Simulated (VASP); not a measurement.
Here is a VASP 6.6.1 calculation.

The input INCAR:

```
SYSTEM = Nd2H3
PREC = Accurate
ENCUT = 600
EDIFF = 1E-6
ISMEAR = 0
SIGMA = 0.2
LREAL = .False.
LASPH = .True.
NELM = 200
ALGO = Normal
ISIF = 2
LWAVE = .False.
LCHARG = .False.
GGA = PE
NBANDS = 24
GGA_COMPAT = .False.
LMAXMIX = 6
```

KPOINTS

```
regular mesh
0
Gamma
  4 4 3
  0 0 0
```

File POSCAR:

```
Nd2H3
1.0
    3.4951337250      0.0000000000      0.0000000000
    0.0000000000      3.2398270286      0.0000000000
    0.0000000000      0.0000000000      6.3597394334
Nd H
2 3
Direct
    0.0000000000      0.5000000000     -0.0351993492
    0.5000000000      0.5000000000      0.4647177352
    0.5000000000      0.0000000000      0.7824296108
    0.5000000000      0.0000000000      0.1477560596
    0.0000000000      0.0000000000      0.4682959336
```

Potentials or basis: VASP PAW PBE potentials, release 64 (Nd, H).

The run is started by

```bash
$ cat potpaw_PBE.64/Nd/POTCAR potpaw_PBE.64/H/POTCAR > POTCAR
$ mpirun -np 1 vasp_std > vasp.out
```

Problem. What does it give for the largest force?

Solution. 0.021 eV/Å.

Problem. What does it give for the band gap on the k mesh?

Solution. Zero (an odd number of electrons rules out a gap without spin polarisation).

Problem. Estimate the pressure.

Solution. -5.8 GPa.

Stress tensor (GPa, compression positive):
```
-5.66  0.00  0.00
 0.00 -6.62  0.00
 0.00  0.00 -5.02
```

Caveat: the k points lie up to 0.48 Å⁻¹ apart, too coarse for converged energies and pressures of a metal; the highest band is partly filled, so the run has too few bands; spin-orbit coupling is left out, which moves the levels of the heavy elements; an odd number of electrons without spin polarisation forces a metal; a magnetic or distorted state may lie lower; semilocal functionals describe open f shells poorly, which spoils levels, moments and volumes. Spin polarisation is off, so any magnetic state and its effect on volume and gap are missing.

Timing: the PBE single point behind this (5 atoms in its input) took 2.8 min on one MPI rank of Intel Xeon (Emerald Rapids). The host was shared with other jobs.
